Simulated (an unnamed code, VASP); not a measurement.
## La in VASP and in the unnamed code

```
CELL_PARAMETERS angstrom
-2.11629 2.11629 2.11629
2.11629 -2.11629 2.11629
2.11629 2.11629 -2.11629
ATOMIC_POSITIONS crystal
La 0.00000 0.00000 0.00000
```

Alike in both runs: functional PBE; k mesh 11 × 11 × 11; occupations fermi-dirac, width 0.05 eV; collinear spin.

The unnamed code relaxed the structure, and its values are those at the end. VASP's run is a single point on that final structure, the one shown.

|  | VASP | unnamed code |
| --- | --- | --- |
| version | VASP 6.6.1 | unnamed code |
| potentials or method | VASP PAW PBE potentials, release 64 (La) | plane waves (420 eV) with PAW, scalar-relativistic |
| plane-wave cutoff (eV) | 520 | 420 |
| valence electrons in the cell | 11 | 11 |

The unnamed code gave:

```
pressure (GPa)                                                : 0.0
net moment per atom (μB)                                      : 0.57
size of the moment on the site where the two differ most (μB) : 0.34
```

Question: What did VASP give for the same quantities?

Answer: Pressure (GPa): 0.0; net moment per atom (μB): 0.56; size of the moment on the site where the two differ most (μB): 0.26.

Site moments also hang on the region over which each program counts them. The functional is the same, so the differences come from potentials, cutoffs and numerics.

Spin-orbit coupling is off throughout.
